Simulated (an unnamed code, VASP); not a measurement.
# Two plane-wave programs on GaN

```
Ga N
1.0
     0.00000    2.24893    2.24893
     2.24893    0.00000    2.24893
     2.24893    2.24893    0.00000
Ga N
1 1
Direct
  0.00000 0.00000 0.00000
  0.75000 0.75000 0.75000
```

Alike in both runs: functional r2SCAN; k mesh 10 × 10 × 10; occupations gaussian, width 0.02 eV; no spin polarisation.

The unnamed code relaxed the structure, and its values are those at the end. VASP's run is a single point on that final structure, the one shown.

|  | VASP | unnamed code |
| --- | --- | --- |
| version | VASP 6.6.1 | unnamed code |
| potentials or method | VASP PAW PBE potentials, release 64 (Ga_d, N_h) | scalar-relativistic, plane waves, PAW |
| plane-wave cutoff (eV) | 1460 | 500 |
| valence electrons in the cell | 18 | 18 |

The unnamed code gave:

| Quantity | Value |
| --- | --- |
| gap on the k mesh at the Fermi level (eV) | 2.17 |
| least direct gap on the mesh (eV) | 2.17 |
| pressure (GPa) | 0.0 |

Problem. What did VASP give for the same quantities?

Solution. gap on the k mesh at the Fermi level (eV): 2.16; least direct gap on the mesh (eV): 2.16; pressure (GPa): 1.1.

VASP's potentials were made for PBE, not for r2SCAN. With one functional, cell and mesh, what is left measures potentials, basis and numerics.

Run times:

|  | unnamed code | VASP |
| --- | --- | --- |
| wall time | 5.6 s | not given |
| run on | 2 threads | 1 core |
| processor | Intel Xeon Gold 6455B (Sapphire Rapids) | Intel Xeon Platinum 8259CL (Skylake/Cascade Lake) |
| launch command | `dft run input.yaml --threads 2 --pin off --max-ram 5120MiB --backend cpu --events-out ev --progress --plain --runs-dir out` | `mpirun -np 1 vasp_std > vasp.out` |

Each run was timed once on a shared host, so it is rough. The unnamed code's time covers its whole relaxation, of 4 steps. The unnamed code was a development build. These times show the scale of the cost.
